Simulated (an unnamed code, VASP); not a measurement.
# CaF2 in VASP and in the unnamed code

Contents of INCAR:

```
PREC     = Accurate       # precision mode
ENCUT    = 600            # plane-wave cutoff, eV
EDIFF    = 1E-6           # SCF threshold, eV
ISMEAR   = 0              # smearing method
SIGMA    = 0.01           # smearing width, eV
LREAL    = False          # projectors in reciprocal space
LASPH    = True           # aspherical terms in the spheres
NELM     = 120            # most SCF steps
ALGO     = Normal         # electronic algorithm
ISIF     = 2              # what is computed and relaxed
LWAVE    = False          # write WAVECAR
LCHARG   = True           # write CHGCAR
GGA      = PE             # functional
LELF     = True           # ELF
LVHAR    = True         
NBANDS   = 19             # bands
GGA_COMPAT= False
```

The input KPOINTS:

```
regular mesh
0
Gamma
  4 4 5
```

The input POSCAR:

```
CaF2
1.0
    3.7495730000      0.0000000000      0.0000000000
    0.0000000000      3.7495730000      0.0000000000
    0.0000000000      0.0000000000      3.0228940000
Ca F
1 2
Direct
    0.0000000000      0.0000000000      0.5000000000
    0.0000000000      0.5000000000      0.0000000000
    0.5000000000      0.0000000000      0.0000000000
```

Input for the unnamed code:

```yaml
crystal:
  lattice:
    - [3.749573, 0.0, 0.0]
    - [0.0, 3.749573, 0.0]
    - [0.0, 0.0, 3.022894]
  atoms:
    - { symbol: Ca, position: [0.0, 0.0, 0.5] }
    - { symbol: F, position: [0.0, 0.5, 0.0] }
    - { symbol: F, position: [0.5, 0.0, 0.0] }
basis:
  ecutwfc: 600.0
kpoints:
  mp_grid:
    grid: [4, 4, 5]
hamiltonian:
  xc: pbe
scf:
  occupations:
    method: fixed
output:
  forces: true
  stress: true
```

Alike in both runs: task single point; functional PBE; k mesh 4 × 4 × 5; no spin polarisation.

```csv
,VASP,unnamed code
version,VASP 6.6.1,unnamed code
potentials or method,"VASP PAW PBE potentials, release 64 (Ca_sv, F), cutoff 600 eV","plane waves, PAW"
occupations,"gaussian, width 0.01 eV",fixed
valence electrons in the cell,24,24
```

|  | VASP | unnamed code | unnamed code less VASP |
| --- | --- | --- | --- |
| pressure (GPa) | -0.1 | -0.2 | -0.11 |
| traceless stress, the component that is largest in VASP (GPa) | 0.03 | -0.08 | -0.112 |

Run times:

|  | VASP | unnamed code |
| --- | --- | --- |
| wall time | not given | 0.53 s |
| run on | 1 core | 1 thread |
| processor | Intel Xeon 6975P-C | Intel Xeon 6975P-C (Granite Rapids) |
| launch command | `mpirun -np 1 vasp_std > vasp.out` | not recorded |

Each time is that of a single run on a shared host, so it is rough. A run may also have computed things that aren't shown. The unnamed code was a development build.
